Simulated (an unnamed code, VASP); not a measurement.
GaP: VASP beside the unnamed code

INCAR

```
SYSTEM = GaP
PREC = Accurate
ENCUT = 400
EDIFF = 1E-6
ISMEAR = 0
SIGMA = 0.05
LREAL = .False.
LASPH = .True.
NELM = 120
ALGO = Normal
ISIF = 2
LWAVE = .False.
LCHARG = .True.
LDIPOL = .True.
IDIPOL = 3
DIPOL = 0.5 0.5 0.392
GGA = PE
IVDW = 12
LELF = .True.
LVHAR = .True.
LVACPOTAV = .True.
NBANDS = 26
GGA_COMPAT = .False.
NELMDL = -8
```

The input KPOINTS:

```
Automatic mesh
0
Gamma
  9 9 1
  0 0 0
```

File POSCAR:

```
GaP
1.0
    3.8810980839      0.0000000000      0.0000000000
   -1.9405490420      3.3611295353      0.0000000000
    0.0000000000      0.0000000000     18.2908070583
Ga P
2 2
Direct
    0.3333333333      0.6666666667      0.2676428390
    0.6666666667      0.3333333333      0.5385660144
    0.6666666667      0.3333333333      0.2460252293
    1.0000000000      0.0000000000      0.5169484047
```

Input for the unnamed code:

```yaml
crystal:
  lattice:
    - [3.8810980839, 0.0, 0.0]
    - [-1.940549042, 3.3611295353, 0.0]
    - [0.0, 0.0, 18.2908070583]
  atoms:
    - { symbol: Ga, position: [0.3333333333, 0.6666666667, 0.267642839] }
    - { symbol: P, position: [0.6666666667, 0.3333333333, 0.2460252293] }
    - { symbol: Ga, position: [0.6666666667, 0.3333333333, 0.5385660144] }
    - { symbol: P, position: [1.0, 0.0, 0.5169484047] }
basis:
  ecutwfc: 420
kpoints:
  mp_grid: { grid: [9, 9, 1] }
hamiltonian:
  xc: pbe
  dispersion: d3bj
scf:
  occupations: { method: gaussian, width: 0.05 }
output:
  forces: true
  eigenvalues: true
efield:
  axis: 3
  dipole_correction: true
  ramp_width: 0.04
```

Alike in both runs: task single point; functional PBE; dispersion D3(BJ); k mesh 9 × 9 × 1; occupations gaussian, width 0.05 eV; no spin polarisation.

|  | VASP | unnamed code |
| --- | --- | --- |
| version | VASP 6.6.1 | unnamed code |
| potentials or method | VASP PAW PBE potentials, release 64 (Ga_d, P), cutoff 400 eV | scalar-relativistic, plane waves, PAW |
| valence electrons in the cell | 36 | 36 |

```csv
,VASP,unnamed code,unnamed code less VASP
gap on the k mesh at the Fermi level (eV),1.03,1.01,-0.016
least direct gap on the mesh (eV),1.44,1.44,-0.005
rms of the force components (eV/Å),0.026,0.025,-0.0005
```

How long it took:

|  | VASP | unnamed code |
| --- | --- | --- |
| wall time | not given | 2 s |
| run on | 1 core | 4 threads |
| processor | Intel Xeon 6975P-C (Granite Rapids) | Arm Neoverse V1 |
| launch command | `mpirun -np 1 vasp_std > vasp.out` | `dft run input.yaml --threads 4 --pin off --max-ram 12288MiB --backend cpu --events-out ev --progress --plain --runs-dir out` |

Each time is that of a single run on a shared host, so it is rough. A run may also have computed things that aren't shown. The unnamed code was a development build. These times show the scale of the cost.
